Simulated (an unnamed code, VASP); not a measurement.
# Sb: VASP beside the unnamed code

The input POSCAR:

```
Sb
1.0
    3.1224020000      0.0000000000      0.0000000000
    0.0000000000      4.3475180000      0.0000000000
   -0.0389150000      0.0000000000      4.4058520000
Sb
2
Direct
    0.0113890000      0.2500000000      0.2411660000
    0.9886110000      0.7500000000      0.7588340000
```

File INCAR.step1:

```
SYSTEM = Sb
PREC = Accurate ; ENCUT = 520
ISMEAR = -1 ; SIGMA = 0.05
LREAL = .FALSE. ; LASPH = .TRUE.
NELM = 100 ; NBANDS = 12
GGA = PE ; ALGO = Normal
EDIFF = 1E-4 ; LWAVE = .TRUE.
LCHARG = .FALSE.
```

File INCAR.step2:

```
SYSTEM = Sb
PREC = Accurate ; ENCUT = 520
EDIFF = 1E-6 ; ISMEAR = -1
SIGMA = 0.05 ; LREAL = .FALSE.
LASPH = .TRUE. ; NELM = 100
ALGO = Normal ; ISIF = 2
LWAVE = .FALSE. ; LCHARG = .FALSE.
METAGGA = R2SCAN ; LMIXTAU = .TRUE.
NBANDS = 12 ; ISTART = 1
```

File KPOINTS:

```
Automatic mesh
0
G
  5 4 4
  0 0 0
```

File input.yaml:

```yaml
crystal:
  lattice:
    - [3.122402, 0.0, 0.0]
    - [0.0, 4.347518, 0.0]
    - [-0.038915, 0.0, 4.405852]
  atoms:
    - { symbol: Sb, position: [0.011389, 0.25, 0.241166] }
    - { symbol: Sb, position: [0.988611, 0.75, 0.758834] }
hamiltonian:
  xc: r2scan
  pseudopotentials: { kind: paw }
kpoints:
  mp_grid: { grid: [5, 4, 4] }
scf:
  occupations: { method: fermi_dirac, width: 0.05 }
  n_extra_bands: 6
output:
  forces: true
  stress: true
  eigenvalues: true
  dos: { projected: true, de: 0.05, nscf_kmesh: { grid: [8, 6, 6] } }
```

Alike in both runs: functional r2SCAN; k mesh 5 × 4 × 4; occupations fermi-dirac, width 0.05 eV; no spin polarisation.

|  | VASP | unnamed code |
| --- | --- | --- |
| version | VASP 6.6.1 | unnamed code |
| potentials or method | VASP PAW PBE potentials, release 64 (Sb) | unnamed-code PAW |
| plane-wave cutoff (eV) | 520 | 500 |
| valence electrons in the cell | 10 | 30 |
| task | single point | projected density of states |

VASP gave:

| Property | Result |
| --- | --- |
| gap on the k mesh at the Fermi level (eV) | none |
| pressure (GPa) | -0.4 |
| traceless stress, the component that is largest in VASP (GPa) | -1.73 |
| rms of the force components (eV/Å) | 0.104 |

Q: Estimate the unnamed code's values.

A: gap on the k mesh at the Fermi level (eV): none; pressure (GPa): -0.5; traceless stress, the component that is largest in VASP (GPa): -1.72; rms of the force components (eV/Å): 0.099.

VASP's potentials were made for PBE, not for r2SCAN. Atom by atom the forces differ by 0.005 eV/Å (rms over components). A gap of «none» marks a metal or a gap that the smearing closes. VASP's potentials hold 10 valence electrons a cell and the unnamed code's 30, so a difference there can come from the potentials and not from the codes.

The k mesh is coarse, so the values compare programs but aren't converged. Spin-orbit coupling is off throughout.

How long it took:

- unnamed code: 6.8 s of wall time on 2 threads of an Arm Neoverse V2, started by `dft run input.yaml --threads 2 --pin off --max-ram 5632MiB --backend cpu --events-out ev --progress --plain --runs-dir out`.

Each time is that of a single run on a host shared with other jobs, which can slow it. A run may also have computed things that aren't shown. The unnamed code was a development build.
